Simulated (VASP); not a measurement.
Here is a VASP 6.6.1 calculation.

The input INCAR:

```
SYSTEM = GaAs2
PREC     = Accurate       ! precision mode
ENCUT    = 520            ! plane-wave cutoff, eV
EDIFF    = 1E-6           ! SCF threshold, eV
ISMEAR   = 0              ! smearing method
SIGMA    = 0.1            ! smearing width, eV
LREAL    = .FALSE.        ! projectors in reciprocal space
LASPH    = .TRUE.         ! aspherical terms in the spheres
NELM     = 100            ! most SCF steps
ALGO     = Normal         ! electronic algorithm
ISIF     = 2              ! what is computed and relaxed
LWAVE    = .FALSE.        ! write WAVECAR
LCHARG   = .TRUE.         ! write CHGCAR
GGA      = PE             ! functional
LELF     = .TRUE.         ! ELF
LVHAR    = .TRUE.       
NBANDS   = 18             ! bands
```

File KPOINTS:

```
regular mesh
0
G
  12 12 14
  0 0 0
```

POSCAR

```
GaAs2
1.0
    4.9051557014      0.0000000000      0.0000000000
   -2.4525778507      4.2479894469      0.0000000000
    0.0000000000      0.0000000000      2.8511162963
Ga As
1 2
Direct
    0.0000000000      0.0000000000      0.0000000000
    0.6666666667      0.3333333333      0.5000000000
    0.3333333333      0.6666666667      0.5000000000
```

Potentials or basis: VASP PAW PBE potentials, release 64 (Ga_d, As).

The run is started by

```sh
$ cat potpaw_PBE.64/Ga_d/POTCAR potpaw_PBE.64/As/POTCAR > POTCAR
$ mpirun -np 1 vasp_std > vasp.out
```

(1) Estimate the pressure.

## Answers

(1) 0.1 GPa.

Timing: the PBE single point behind this (3 atoms in its input) needed 3.8 min on one MPI rank of AMD EPYC 9R45. The host was shared with other jobs.
